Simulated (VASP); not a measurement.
# PbS2 (Fm-3m) in VASP: a series of runs

PbS2 is run at these levels: PBE, r2SCAN; tasks: single point.

Program: VASP 6.6.1. These are calculated values, not measurements. Logs are shortened: lines on timing, memory, paths and dates and some standing lists are left out, and cuts for length are marked.

### Step 1. The cell of the first run

The structure is cubic, space group Fm-3m (No. 225). The conventional cell has a = 6.730 Å, b = 6.730 Å, c = 6.730 Å, α = 90.00°, β = 90.00°, γ = 90.00°. Within 3.8 Å of Pb (site symmetry m-3m) lie 8 S at 2.91 Å. Within 3.8 Å of S (site symmetry -43m) lie 4 Pb at 2.91 Å and 6 S at 3.37 Å.

### Step 2. Single point, PBE

Input file INCAR:

```
PREC = Accurate
ENCUT = 500
EDIFF = 1E-6
ISMEAR = -1
SIGMA = 0.02
LREAL = F
LASPH = T
NELM = 120
ALGO = Normal
ISIF = 2
LWAVE = F
LCHARG = F
GGA = PE
NBANDS = 20
GGA_COMPAT = F
```

Input file KPOINTS:

```
regular mesh
0
Gamma
  6 6 6
```

Input file POSCAR:

```
PbS2
1.0
    0.0000000000      3.3652050277      3.3652050277
    3.3652050277      0.0000000000      3.3652050277
    3.3652050277      3.3652050277      0.0000000000
Pb S
1 2
Direct
    0.0000000000      0.0000000000      0.0000000000
    0.2500000000      0.2500000000      0.2500000000
    0.7500000000      0.7500000000      0.7500000000
```

Potentials or basis: VASP PAW PBE potentials, release 64 (Pb_d, S).

On the command line:

```sh
$ cat potpaw_PBE.64/Pb_d/POTCAR potpaw_PBE.64/S/POTCAR > POTCAR
$ mpirun -np 1 vasp_std > vasp.out
```

OUTCAR:

```text
PREC = Accurate
   ENCUT = 500
   EDIFF = 1E-6
   ISMEAR = -1
   LREAL = F
   LASPH = T
   NELM = 120
   ISIF = 2
   GGA = PE

 ion  position               nearest neighbor table
   1  0.000  0.000  0.000-   3 2.91   3 2.91   3 2.91   2 2.91   3 2.91   2 2.91   2 2.91   2 2.91

   2  0.250  0.250  0.250-   1 2.91   1 2.91   1 2.91   1 2.91
   3  0.750  0.750  0.750-   1 2.91   1 2.91   1 2.91   1 2.91

  LATTYP: Found a face centered cubic cell.
 ALAT       =     6.7304100554

  Lattice vectors:

 A1 = (   0.0000000000,   3.3652050277,   3.3652050277)
 A2 = (   3.3652050277,   0.0000000000,   3.3652050277)
 A3 = (   3.3652050277,   3.3652050277,   0.0000000000)

Analysis of symmetry for initial positions (statically):
=====================================================================
 Subroutine PRICEL returns:
 Original cell was already a primitive cell.

 Routine SETGRP: Setting up the symmetry group for a
 face centered cubic supercell.

 Subroutine GETGRP returns: Found 48 space group operations
 (whereof 48 operations were pure point group operations)
 out of a pool of 48 trial point group operations.

The static configuration has the point symmetry O_h .

Analysis of symmetry for dynamics (positions and initial velocities):
=====================================================================
 Subroutine PRICEL returns:
 Original cell was already a primitive cell.

 Routine SETGRP: Setting up the symmetry group for a
 face centered cubic supercell.

 Subroutine GETGRP returns: Found 48 space group operations
 (whereof 48 operations were pure point group operations)
 out of a pool of 48 trial point group operations.

The dynamic configuration has the point symmetry O_h .

 Subroutine INISYM returns: Found 48 space group operations
 (whereof 48 operations are pure point group operations),
 and found     1 'primitive' translations

----------------------------------------------------------------------------------------

                                     Primitive cell

  volume of cell :      76.2192

  direct lattice vectors                    reciprocal lattice vectors
     0.000000000  3.365205028  3.365205028    -0.148579357  0.148579357  0.148579357
     3.365205028  0.000000000  3.365205028     0.148579357 -0.148579357  0.148579357
     3.365205028  3.365205028  0.000000000     0.148579357  0.148579357 -0.148579357

  length of vectors
     4.759118590  4.759118590  4.759118590     0.257346996  0.257346996  0.257346996

  position of ions in fractional coordinates (direct lattice)
     0.000000000  0.000000000  0.000000000
     0.250000000  0.250000000  0.250000000
     0.750000000  0.750000000  0.750000000

  ion indices of the primitive-cell ions
   primitive index   ion index
                 1           1
                 2           2
                 3           3

----------------------------------------------------------------------------------------

 KPOINTS: regular mesh

Automatic generation of k-mesh.
 Grid dimensions read from file:
 generate k-points for:    6    6    6

 Generating k-lattice:

  Cartesian coordinates                     Fractional coordinates (reciprocal lattice)
    -0.024763226  0.024763226  0.024763226     0.166666667  0.000000000  0.000000000
     0.024763226 -0.024763226  0.024763226     0.000000000  0.166666667  0.000000000
     0.024763226  0.024763226 -0.024763226     0.000000000  0.000000000  0.166666667

  Length of vectors
     0.042891166  0.042891166  0.042891166

  Shift w.r.t. Gamma in fractional coordinates (k-lattice)
     0.000000000  0.000000000  0.000000000

 Subroutine IBZKPT returns following result:
 ===========================================

 Found     16 irreducible k-points:

 Following reciprocal coordinates:
            Coordinates               Weight
  0.000000  0.000000  0.000000      1.000000
  0.166667  0.000000  0.000000      8.000000
  0.333333  0.000000  0.000000      8.000000
  0.500000  0.000000  0.000000      4.000000
  0.166667  0.166667  0.000000      6.000000
  0.333333  0.166667  0.000000     24.000000
[... 8 lines left out ...]
 -0.333333  0.333333  0.166667     24.000000
 -0.333333  0.500000  0.166667     12.000000
   k-points           NKPTS =     16   k-points in BZ     NKDIM =     16   number of bands    NBANDS=     20
   number of dos      NEDOS =    301   number of ions     NIONS =      3
   total plane-waves  NPLWV =  46656
   dimension x,y,z NGX =    36 NGY =   36 NGZ =   36
   dimension x,y,z NGXF=    72 NGYF=   72 NGZF=   72
   ions per type =               1   2
   NGX,Y,Z   is equivalent  to a cutoff of  12.58, 12.58, 12.58 a.u.
   NGXF,Y,Z  is equivalent  to a cutoff of  25.15, 25.15, 25.15 a.u.
 SYSTEM =  unknown system
   PREC   = accura    normal or accurate (medium, high low for compatibility)
   ISTART =      0    job   : 0-new  1-cont  2-samecut
   ICHARG =      2    charge: 1-file 2-atom 10-const
   ISPIN  =      1    spin polarized calculation?
   LNONCOLLINEAR =      F non collinear calculations
   LSORBIT =      F    spin-orbit coupling
   LASPH  =      T    aspherical Exc in radial PAW
   ENCUT  =  500.0 eV  36.75 Ry    6.06 a.u.   8.68  8.68  8.68*2*pi/ulx,y,z
   NELM   =    120;   NELMIN=  2; NELMDL= -5     # of ELM steps
   EDIFF  = 0.1E-05   stopping-criterion for ELM
   LREAL  =      F    real-space projection
   EDIFFG = 0.1E-04   stopping-criterion for IOM
   NSW    =      0    number of steps for IOM
   IBRION =     -1    ionic relax: 0-MD 1-quasi-New 2-CG
   NFREE  =      0    steps in history (QN), initial steepest desc. (CG)
   ISIF   =      2    stress and relaxation
   ISYM   =      2    0-nonsym 1-usesym 2-fastsym
   POTIM  = 0.5000    time-step for ionic-motion
   TEBEG  =    0.0;   TEEND  =   0.0 temperature during run
   PSTRESS=    0.0 pullay stress
   NELECT =      26.0000    total number of electrons
   NUPDOWN=      -1.0000    fix difference up-down
   EMIN   =  10.00;   EMAX   =-10.00  energy-range for DOS
   EFERMI =   0.00;   METHOD = LEGACY
   ISMEAR =    -1;   SIGMA  =   0.02  broadening in eV -4-tet -1-fermi 0-gaus
   EFERMI_NEDOS =   21; number of points for ismear=-14 and -15
   IALGO  =     38    algorithm
   IMIX   =      4    mixing-type and parameters
     AMIX     =   0.40;   BMIX     =  1.00
     AMIX_MAG =   1.60;   BMIX_MAG =  1.00
  volume/ion in A,a.u.               =      25.41       171.45
  Fermi-wavevector in a.u.,A,eV,Ry     =   1.143873  2.161606 17.802476  1.308445
  Thomas-Fermi vector in A             =   2.280567
   LORBIT       =      0    0 simple, 1 ext, 2 COOP (PROOUT), +10 PAW based schemes
   GGA     = PE    functional components
   LHFCALC =     F    Hartree Fock is set to
   AEXX    =    0.0000 exact exchange contribution
   IVDW    =     0    specifies the selected vdW correction
   LEPSILON=     F    determine dielectric tensor
   LRPA    =     F    only Hartree local field effects (RPA)
 non-spin polarized calculation
  energy-cutoff  :      500.00
  volume of cell :       76.22
 maximum number of plane-waves:      1964
   NGX = 17   NGY = 17   NGZ = 17

 number of electron      26.0000002 magnetization

 Free energy of the ion-electron system (eV)
  ---------------------------------------------------
  ext. energy  EPLUGINS =         0.00000000
  ---------------------------------------------------
  free energy    TOTEN  =       -10.89780968 eV

  energy without entropy =      -10.89102687  energy(sigma->0) =      -10.89441827

 E-fermi :   4.1059     XC(G=0):  -9.3527

 val. band max:        4.0854419909   @ k =  -0.3333   0.3333   0.1667
 cond. band min:       4.1344329959   @ k =  -0.1667   0.1667   0.0000
 fundamental gap:      0.0489910049
 Fermi energy:         4.1058665019

 k-point     1 :       0.0000    0.0000    0.0000
  band No.  band energies     occupation
      1     -11.9790      2.00000
      2     -11.9790      2.00000
      3     -11.9790      2.00000
      4     -11.9260      2.00000
      5     -11.9260      2.00000
      6      -9.2101      2.00000
[... 12 lines left out ...]
     19      11.2283      0.00000
     20      11.6915      0.00000

 k-point     2 :       0.1667    0.0000    0.0000
  band No.  band energies     occupation
      1     -11.9921      2.00000
      2     -11.9750      2.00000
      3     -11.9750      2.00000
      4     -11.9258      2.00000
      5     -11.9258      2.00000
      6      -9.0233      2.00000
[... 12 lines left out ...]
     19      11.7206      0.00000
     20      12.5634      0.00000

 k-point     3 :       0.3333    0.0000    0.0000
  band No.  band energies     occupation
      1     -12.0208      2.00000
      2     -11.9683      2.00000
      3     -11.9683      2.00000
      4     -11.9239      2.00000
      5     -11.9239      2.00000
      6      -8.4825      2.00000
[... 12 lines left out ...]
     19      12.8324      0.00000
     20      12.8324      0.00000

 k-point     4 :       0.5000    0.0000    0.0000
  band No.  band energies     occupation
      1     -12.0362      2.00000
      2     -11.9658      2.00000
      3     -11.9658      2.00000
      4     -11.9222      2.00000
      5     -11.9222      2.00000
      6      -7.7523      2.00000
[... 12 lines left out ...]
     19      13.0560      0.00000
     20      13.0560      0.00000

 k-point     5 :       0.1667    0.1667    0.0000
  band No.  band energies     occupation
      1     -12.0005      2.00000
      2     -11.9712      2.00000
      3     -11.9712      2.00000
      4     -11.9283      2.00000
      5     -11.9237      2.00000
      6      -8.9672      2.00000
[... 12 lines left out ...]
     19      12.1336      0.00000
     20      12.8525      0.00000
[... 169 lines left out ...]
      6      -7.9116      2.00000
[... 12 lines left out ...]
     19      12.2042      0.00000
     20      13.4507      0.00000

 k-point    14 :       0.5000    0.3333    0.1667
  band No.  band energies     occupation
      1     -12.0256      2.00000
      2     -11.9788      2.00000
      3     -11.9560      2.00000
      4     -11.9300      2.00000
      5     -11.9211      2.00000
      6      -8.1093      2.00000
[... 12 lines left out ...]
     19      12.8808      0.00000
     20      13.9334      0.00000

 k-point    15 :      -0.3333    0.3333    0.1667
  band No.  band energies     occupation
      1     -12.0150      2.00000
      2     -11.9982      2.00000
      3     -11.9522      2.00000
      4     -11.9292      2.00000
      5     -11.9219      2.00000
      6      -7.5317      2.00000
[... 12 lines left out ...]
     19      13.6749      0.00000
     20      14.0080      0.00000

 k-point    16 :      -0.3333    0.5000    0.1667
  band No.  band energies     occupation
      1     -12.0379      2.00000
      2     -11.9790      2.00000
      3     -11.9470      2.00000
      4     -11.9325      2.00000
      5     -11.9197      2.00000
      6      -7.6856      2.00000
[... 12 lines left out ...]
     19      13.1427      0.00000
     20      13.5871      0.00000

------------------------ aborting loop because EDIFF is reached ----------------------------------------

  FORCE on cell =-STRESS in cart. coord.  units (eV):
  Direction    XX          YY          ZZ          XY          YZ          ZX
  --------------------------------------------------------------------------------------
  -------------------------------------------------------------------------------------
  Total        0.5967857      0.5967857      0.5967857      0.0000000     -0.0000000      0.0000000
  in kB       12.5448199     12.5448199     12.5448199      0.0000000     -0.0000000      0.0000000
  external PRESSURE =      12.5448199 kB  Pullay stress =       0.0000000 kB

 VOLUME and BASIS-vectors are now :
 -----------------------------------------------------------------------------
  energy-cutoff  :      500.00
  volume of cell :       76.22
      direct lattice vectors                 reciprocal lattice vectors
     0.000000000  3.365205028  3.365205028    -0.148579357  0.148579357  0.148579357
     3.365205028  0.000000000  3.365205028     0.148579357 -0.148579357  0.148579357
     3.365205028  3.365205028  0.000000000     0.148579357  0.148579357 -0.148579357

 POSITION                                       TOTAL-FORCE (eV/Angst)
 -----------------------------------------------------------------------------------
      0.00000      0.00000      0.00000        -0.000000     -0.000000     -0.000000
      1.68260      1.68260      1.68260         0.000000      0.000000      0.000000
      5.04781      5.04781      5.04781        -0.000000     -0.000000     -0.000000
 -----------------------------------------------------------------------------------
    total drift:                               -0.000000      0.000000      0.000000

  FREE ENERGIE OF THE ION-ELECTRON SYSTEM (eV)
  ---------------------------------------------------
  free  energy   TOTEN  =       -10.8978096773 eV

  energy  without entropy=      -10.8910268693  energy(sigma->0) =      -10.89441827
```

Wall time 9.5 s (1 thread of Intel Xeon 6975P-C (Granite Rapids), shared host); peak memory 0.2 GiB.

What came out:

```yaml
Free_energy: -10.8978 eV
Pressure: 1.3 GPa
Band_gap_on_the_k_mesh: zero (bands 13 and 14 overlap by 1.29 eV)
```

Caveat: spin-orbit coupling is left out, which moves the levels of the heavy elements.

### Step 3. Single point, PBE

Input file INCAR:

```
SYSTEM = PbS2
  PREC = Accurate
  ENCUT = 500
  EDIFF = 1E-6
  ISMEAR = -1
  SIGMA = 0.02
  LREAL = .FALSE.
  LASPH = .TRUE.
  NELM = 120
  ALGO = Normal
  ISIF = 2
  LWAVE = .FALSE.
  LCHARG = .FALSE.
  GGA = PE
  NBANDS = 20
  GGA_COMPAT = .FALSE.
```

Input file KPOINTS:

```
Automatic mesh
0
G
  6 6 6
  0 0 0
```

POSCAR is that of step 2.

Potentials or basis: VASP PAW PBE potentials, release 64 (Pb_d, S).

On the command line:

```sh
$ cat potpaw_PBE.64/Pb_d/POTCAR potpaw_PBE.64/S/POTCAR > POTCAR
$ mpirun -np 1 vasp_std > vasp.out
```

Wall time 10 s (1 thread of Intel Xeon 6975P-C (Granite Rapids), shared host); peak memory 0.2 GiB.

The run converged. Its results:

| Item | Value |
| --- | --- |
| Free energy | -10.8978 eV |
| Pressure | 1.3 GPa |
| Band gap on the k mesh | zero (bands 13 and 14 overlap by 1.29 eV) |

Levels at points of the mesh, in eV from the Fermi level:
```csv
k point,band 10,band 11,band 12,band 13,band 14,band 15,band 16,band 17
"(0.00, 0.00, 0.00)",-2.19,-2.19,-1.03,-1.03,-1.03,2.81,2.81,2.81
"(0.50, 0.00, 0.00)",-2.58,-2.44,-1.52,-1.52,0.75,4.89,4.89,6.08
"(0.50, 0.50, 0.00)",-3.93,-0.99,0.21,0.21,0.45,3.67,6.34,6.34
```

Caveat: spin-orbit coupling is left out, which moves the levels of the heavy elements.

(Continued in part 2 of 2.)
